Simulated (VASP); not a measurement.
# YCr (a cell with a defect) in VASP: single point with r2SCAN+U

Aim: the single point of YCr (a cell with a defect) with r2SCAN+U.

Program: VASP 6.6.1. These are calculated values, not measurements. Logs are shortened: lines on timing, memory, paths and dates and some standing lists are left out, and cuts for length are marked.

## Step 1: The cell of the first run

The cell holds a defect, 8 atoms: a = 6.104 Å, b = 6.348 Å, c = 5.219 Å, α = 93.35°, β = 90.53°, γ = 108.20°.

## Step 2: Single point, r2SCAN+U, collinear spin, antiferromagnetic start

File POSCAR:

```
YCr
1.0
    3.4935000000      3.5455690000     -3.5334940000
   -3.7486500000      3.7539960000      3.4867720000
    3.7437490000     -0.1509360000      3.6328070000
Cr Y
4 4
Direct
    0.9812940000      0.9975820000      0.9886040000
    0.4858170000      0.4871440000      0.0321880000
    0.2377240000      0.7577040000      0.5102180000
    0.5198550000      0.0040610000      0.0342350000
    0.7709040000      0.2545780000      0.5179840000
    0.2435880000      0.2521160000      0.4948030000
    0.7637680000      0.7418980000      0.5200510000
    0.9861260000      0.4677680000      0.9986520000
```

File INCAR.step1:

```
SYSTEM = YCr
PREC = Accurate
ENCUT = 440
ISMEAR = -1
SIGMA = 0.1132
LREAL = .False.
LASPH = .True.
NELM = 200
ISPIN = 2
MAGMOM = 3 3 -3 -3 0 0 0 0
LMAXMIX = 4
LDAU = .True.
LDAUTYPE = 2
LDAUL = 2 -1
LDAUU = 6.2 0
LDAUJ = 0 0
NBANDS = 60
GGA = PE
ALGO = Normal
EDIFF = 1E-5
LWAVE = .True.
LCHARG = .False.
GGA_COMPAT = .False.
```

File INCAR.step2:

```
SYSTEM = YCr
PREC = Accurate
ENCUT = 440
EDIFF = 1E-6
ISMEAR = -1
SIGMA = 0.1132
LREAL = .False.
LASPH = .True.
NELM = 200
ALGO = Normal
ISIF = 2
LWAVE = .False.
LCHARG = .False.
ISPIN = 2
MAGMOM = 3 3 -3 -3 0 0 0 0
LORBIT = 11
LMAXMIX = 4
LDAU = .True.
LDAUTYPE = 2
LDAUL = 2 -1
LDAUU = 6.2 0
LDAUJ = 0 0
LDAUPRINT = 1
METAGGA = R2SCAN
LMIXTAU = .True.
NBANDS = 60
ISTART = 1
GGA_COMPAT = .False.
```

File KPOINTS:

```
Automatic mesh
0
Gamma
  3 3 4
  0.5 0 0.5
```

Potentials or basis: VASP PAW PBE potentials, release 64 (Cr_pv, Y_sv).

Started as:

```console
cat potpaw_PBE.64/Cr_pv/POTCAR potpaw_PBE.64/Y_sv/POTCAR > POTCAR
cp INCAR.step1 INCAR
mpirun -np 1 vasp_std > vasp.out
cp INCAR.step2 INCAR
mpirun -np 1 vasp_std > vasp.out
```

OUTCAR:

```text
SYSTEM = YCr
   PREC = Accurate
   ENCUT = 440
   EDIFF = 1E-6
   ISMEAR = -1
   LREAL = .False.
   LASPH = .True.
   NELM = 200
   ISIF = 2
   ISPIN = 2
   LORBIT = 11
   METAGGA = R2SCAN
   ISTART = 1

 ion  position               nearest neighbor table
   1  0.981  0.998  0.989-   4 2.84   7 2.92   8 2.97   6 3.16   6 3.28   7 3.37   8 3.38   5 3.47
                             5 3.58
   2  0.486  0.487  0.032-   8 3.02   6 3.06   8 3.10   7 3.11   4 3.14   6 3.21   7 3.39   5 3.69
                             5 3.69
   3  0.238  0.758  0.510-   7 2.86   6 3.13   6 3.22   8 3.23   7 3.24   8 3.33   5 3.56   5 3.76

   4  0.520  0.004  0.034-   1 2.84   5 3.03   2 3.14   5 3.35   8 3.41   6 3.52   7 3.65   7 3.66

   5  0.771  0.255  0.518-   8 2.88   6 2.89   4 3.03   7 3.11   8 3.21   6 3.22   7 3.24   4 3.35
                             1 3.47   3 3.56   1 3.58   2 3.69   2 3.69   3 3.76
   6  0.244  0.252  0.495-   5 2.89   2 3.06   3 3.13   1 3.16   2 3.21   5 3.22   3 3.22   1 3.28
                             8 3.50   4 3.52   8 3.57   7 3.64   7 3.68
   7  0.764  0.742  0.520-   3 2.86   1 2.92   5 3.11   2 3.11   5 3.24   3 3.24   1 3.37   2 3.39
                             8 3.61   6 3.64   8 3.64   4 3.65   4 3.66   6 3.68
   8  0.986  0.468  0.999-   5 2.88   1 2.97   2 3.02   2 3.10   5 3.21   3 3.23   3 3.33   1 3.38
                             4 3.41   6 3.50   6 3.57   7 3.61   7 3.64

  LATTYP: Found a triclinic cell.
 ALAT       =    14.2882922347
 B/A-ratio  =     0.5646148146
 C/A-ratio  =     0.6106702877
 COS(alpha) =     0.0020888923
 COS(beta)  =     0.4124300031
 COS(gamma) =     0.8916850270

  Lattice vectors:

 A1 = (   0.2453480000,  -0.0934450000,  14.2858800000)
 A2 = (   0.2502490000,  -3.6965050000,   7.1663010000)
 A3 = (   3.4885990000,   7.1486290000,   3.5860850000)

Analysis of symmetry for initial positions (statically):
=====================================================================
 Subroutine PRICEL returns:
 Original cell was already a primitive cell.

 Routine SETGRP: Setting up the symmetry group for a
 triclinic supercell.

 Subroutine GETGRP returns: Found  1 space group operations
 (whereof  1 operations were pure point group operations)
 out of a pool of  2 trial point group operations.

The static configuration has the point symmetry C_1 .

Analysis of symmetry for dynamics (positions and initial velocities):
=====================================================================
 Subroutine PRICEL returns:
 Original cell was already a primitive cell.

 Routine SETGRP: Setting up the symmetry group for a
 triclinic supercell.

 Subroutine GETGRP returns: Found  1 space group operations
 (whereof  1 operations were pure point group operations)
 out of a pool of  2 trial point group operations.

The dynamic configuration has the point symmetry C_1 .

Analysis of structural, dynamic, and magnetic symmetry:
=====================================================================
 Subroutine PRICEL returns:
 Original cell was already a primitive cell.

 Routine SETGRP: Setting up the symmetry group for a
 triclinic supercell.

 Subroutine GETGRP returns: Found  1 space group operations
 (whereof  1 operations were pure point group operations)
[... 119 lines left out ...]
   NUPDOWN=      -1.0000    fix difference up-down
   EMIN   =  10.00;   EMAX   =-10.00  energy-range for DOS
   EFERMI =   0.00;   METHOD = LEGACY
   ISMEAR =    -1;   SIGMA  =   0.11  broadening in eV -4-tet -1-fermi 0-gaus
   EFERMI_NEDOS =   21; number of points for ismear=-14 and -15
   IALGO  =     38    algorithm
   IMIX   =      4    mixing-type and parameters
     AMIX     =   0.40;   BMIX     =  1.00
     AMIX_MAG =   1.60;   BMIX_MAG =  1.00
  volume/ion in A,a.u.               =      23.96       161.71
  Fermi-wavevector in a.u.,A,eV,Ry     =   1.281712  2.422085 22.351461  1.642786
  Thomas-Fermi vector in A             =   2.414066
   LORBIT       =     11    0 simple, 1 ext, 2 COOP (PROOUT), +10 PAW based schemes
 LDA+U is selected, type is set to LDAUTYPE =  2
   angular momentum for each species LDAUL =     2   -1
   U (eV)           for each species LDAUU =   6.2  0.0
   J (eV)           for each species LDAUJ =   0.0  0.0
   METAGGA = R2SCAN    functional components
   LHFCALC =     F    Hartree Fock is set to
   AEXX    =    0.0000 exact exchange contribution
   IVDW    =     0    specifies the selected vdW correction
   LEPSILON=     F    determine dielectric tensor
   LRPA    =     F    only Hartree local field effects (RPA)
 spin polarized calculation
  energy-cutoff  :      440.00
  volume of cell :      191.71
 maximum number of plane-waves:      4033
 NGX is ok and might be reduce to    42
   NGX = 21   NGY = 21   NGZ = 17

atom =   1  type =  1  l = 2

 onsite density matrix

spin component  1
[... 116 lines left out ...]
  o =  0.0045  v =  0.6756  0.5980  0.2938  0.2103 -0.2354  0.0000  0.0000  0.0000  0.0000  0.0000      0.0000  0.0000  0.0000  0.0000  0.0000  0.0000  0.0000  0.0000  0.0000  0.0000
  o =  0.0055  v =  0.1347  0.0598  0.4440 -0.2881  0.8355  0.0000  0.0000  0.0000  0.0000  0.0000      0.0000  0.0000  0.0000  0.0000  0.0000  0.0000  0.0000  0.0000  0.0000  0.0000
  o =  0.0066  v = -0.1252 -0.0907  0.5492 -0.6577 -0.4919  0.0000  0.0000  0.0000  0.0000  0.0000      0.0000  0.0000  0.0000  0.0000  0.0000  0.0000  0.0000  0.0000  0.0000  0.0000
  o =  0.0077  v =  0.2311  0.3077 -0.6413 -0.6617  0.0533  0.0000  0.0000  0.0000  0.0000  0.0000      0.0000  0.0000  0.0000  0.0000  0.0000  0.0000  0.0000  0.0000  0.0000  0.0000
  o =  0.0145  v = -0.6755  0.7321  0.0613  0.0484  0.0407  0.0000  0.0000  0.0000  0.0000  0.0000      0.0000  0.0000  0.0000  0.0000  0.0000  0.0000  0.0000  0.0000  0.0000  0.0000
  o =  0.8157  v =  0.0000  0.0000  0.0000  0.0000  0.0000  0.6733  0.6697 -0.1831 -0.0404  0.2509      0.0000  0.0000  0.0000  0.0000  0.0000  0.0000  0.0000  0.0000  0.0000  0.0000
  o =  0.8282  v =  0.0000  0.0000  0.0000  0.0000  0.0000 -0.0751 -0.0149  0.6744 -0.2351  0.6957      0.0000  0.0000  0.0000  0.0000  0.0000  0.0000  0.0000  0.0000  0.0000  0.0000
  o =  0.8386  v =  0.0000  0.0000  0.0000  0.0000  0.0000  0.1666  0.2655  0.6953  0.0112 -0.6466      0.0000  0.0000  0.0000  0.0000  0.0000  0.0000  0.0000  0.0000  0.0000  0.0000
  o =  0.8668  v =  0.0000  0.0000  0.0000  0.0000  0.0000  0.1926 -0.1584  0.1632  0.9382  0.1763      0.0000  0.0000  0.0000  0.0000  0.0000  0.0000  0.0000  0.0000  0.0000  0.0000
  o =  0.8751  v =  0.0000  0.0000  0.0000  0.0000  0.0000 -0.6900  0.6750 -0.0387  0.2506  0.0622      0.0000  0.0000  0.0000  0.0000  0.0000  0.0000  0.0000  0.0000  0.0000  0.0000

 number of electron      92.0000011 magnetization      -0.3213272

 Free energy of the ion-electron system (eV)
  ---------------------------------------------------
  ext. energy  EPLUGINS =         0.00000000
  ---------------------------------------------------
  free energy    TOTEN  =      -127.20624991 eV

  energy without entropy =     -126.95582092  energy(sigma->0) =     -127.08103541

 E-fermi :   4.5431     XC(G=0): -10.8929

 val. band max:        4.5258138676   @ k =   0.1667  -0.0000   0.1250
 cond. band min:       4.5639475938   @ k =   0.5000  -0.3333   0.1250
 fundamental gap:      0.0381337262
 Fermi energy:         4.5431043173

 spin component 1

 k-point     1 :       0.1667   -0.0000    0.1250
  band No.  band energies     occupation
      1     -40.4910      1.00000
      2     -40.4604      1.00000
      3     -40.4305      1.00000
      4     -40.4180      1.00000
      5     -40.3703      1.00000
      6     -40.3555      1.00000
[... 1087 lines left out ...]
     57       7.4210      0.00000
     58       7.6100      0.00000
 Fermi energy:         4.5431043173

 spin component 2

 k-point     1 :       0.1667   -0.0000    0.1250
  band No.  band energies     occupation
      1     -40.4579      1.00000
      2     -40.3596      1.00000
      3     -40.3281      1.00000
      4     -40.1373      1.00000
      5     -40.1004      1.00000
      6     -40.0764      1.00000
[... 1087 lines left out ...]
     57       7.3378      0.00000
     58       7.9082      0.00000
 [bands above 58 left out]

------------------------ aborting loop because EDIFF is reached ----------------------------------------

  FORCE on cell =-STRESS in cart. coord.  units (eV):
  Direction    XX          YY          ZZ          XY          YZ          ZX
  --------------------------------------------------------------------------------------
  -------------------------------------------------------------------------------------
  Total        6.3506528      6.8457439      6.5610191      3.2623159      0.5632243     -1.6111713
  in kB       53.0747714     57.2124319     54.8328805     27.2643891      4.7070751    -13.4651587
  external PRESSURE =      55.0400279 kB  Pullay stress =       0.0000000 kB

 VOLUME and BASIS-vectors are now :
 -----------------------------------------------------------------------------
  energy-cutoff  :      440.00
  volume of cell :      191.71
      direct lattice vectors                 reciprocal lattice vectors
     3.493500000  3.545569000 -3.533494000     0.073882171  0.139126615 -0.070358015
    -3.748650000  3.753996000  3.486772000    -0.064405344  0.135204013  0.071989675
     3.743749000 -0.150936000  3.632807000     0.133678711  0.005554243  0.137738887

 POSITION                                       TOTAL-FORCE (eV/Angst)
 -----------------------------------------------------------------------------------
      3.38965      7.07495      3.60235         0.722828      0.084556     -0.126715
     -0.00843      3.54638      0.09886        -0.177825      0.190825     -0.352742
     -0.09975      3.61027      3.65547         0.434403      0.290640     -0.406566
      1.92906      1.85326     -1.69838        -0.413247     -0.590550     -0.086871
      3.67803      3.61080      0.04541        -0.421537     -1.585123      0.103259
      1.75830      1.73542      1.81588         0.896817      0.707374     -0.635806
      1.83405      5.41458      1.77730        -0.987182     -0.335770      0.589312
      5.43024      5.10164      1.77444        -0.054256      1.238048      0.916129
 -----------------------------------------------------------------------------------
    total drift:                               -0.017407      0.006069     -0.001451

  FREE ENERGIE OF THE ION-ELECTRON SYSTEM (eV)
  ---------------------------------------------------
  free  energy   TOTEN  =      -127.2062499083 eV

  energy  without entropy=     -126.9558209160  energy(sigma->0) =     -127.08103541

 total charge

# of ion       s       p       d       f       tot
--------------------------------------------------
    1        0.381   6.163   4.211   0.000  10.755
    2        0.369   6.149   4.222   0.000  10.740
    3        0.348   6.150   4.228   0.000  10.726
    4        0.300   6.132   4.243   0.000  10.675
    5        2.307   6.282   1.234   0.023   9.846
    6        2.276   6.301   1.026   0.021   9.625
    7        2.273   6.306   0.991   0.021   9.592
    8        2.272   6.295   1.069   0.023   9.658
--------------------------------------------------
tot         10.526  49.779  21.224   0.088  81.617

 magnetization (x)

# of ion       s       p       d       f       tot
--------------------------------------------------
    1        0.104   0.079   4.104   0.000   4.287
    2        0.113   0.080   4.133   0.000   4.326
    3       -0.099  -0.078  -4.141   0.000  -4.318
    4       -0.088  -0.069  -4.167   0.000  -4.323
    5       -0.004  -0.008  -0.094  -0.005  -0.111
    6       -0.008  -0.002  -0.015   0.002  -0.023
    7       -0.001   0.022   0.025   0.001   0.047
    8       -0.002   0.003  -0.085   0.004  -0.079
--------------------------------------------------
tot          0.016   0.026  -0.238   0.001  -0.194
```

It took 43 min on 1 thread of Intel Xeon 8259CL, shared host; peak memory 0.49 GiB.

What came out:

| Item | Value |
| --- | --- |
| Free energy | -127.2062 eV |
| Pressure | 5.5 GPa |
| Largest force | 1.643 eV/Å |
| Net moment | -0.32 μB per cell |
| Site moments | Cr +4.29, +4.33, -4.32 (each value once); Y -0.11, -0.02, +0.05, -0.08 μB |
| Valence electrons inside the program's atomic spheres | Cr 10.76, 10.74, 10.73, 10.68; Y 9.85, 9.62, 9.59, 9.66 |

Forces in eV/Å, atoms in the order of the input:
```
Cr   0.723  0.085 -0.127
Cr  -0.178  0.191 -0.353
Cr   0.434  0.291 -0.407
Cr  -0.413 -0.591 -0.087
Y   -0.422 -1.585  0.103
Y    0.897  0.707 -0.636
Y   -0.987 -0.336  0.589
Y   -0.054  1.238  0.916
```

Eigenvalues of the final occupation matrices:
| site | spin | trace | eigenvalues |
| --- | --- | --- | --- |
| site 1 d | 1 | 4.18 | 0.78 0.82 0.85 0.86 0.87 |
| site 1 d | 2 | 0.06 | 0.00 0.01 0.01 0.02 0.02 |
| site 2 d | 1 | 4.20 | 0.79 0.83 0.85 0.86 0.87 |
| site 2 d | 2 | 0.05 | 0.00 0.00 0.01 0.01 0.02 |
| site 3 d | 1 | 0.04 | 0.00 0.00 0.00 0.02 0.02 |
| site 3 d | 2 | 4.20 | 0.81 0.83 0.84 0.86 0.86 |
| site 4 d | 1 | 0.04 | 0.00 0.01 0.01 0.01 0.01 |
| site 4 d | 2 | 4.22 | 0.82 0.83 0.84 0.87 0.88 |

Caveat: the k points lie up to 0.36 Å⁻¹ apart; the PAW data sets were made with another functional, which shifts forces and pressure a little; the U is typed as a test and isn't derived for this compound.
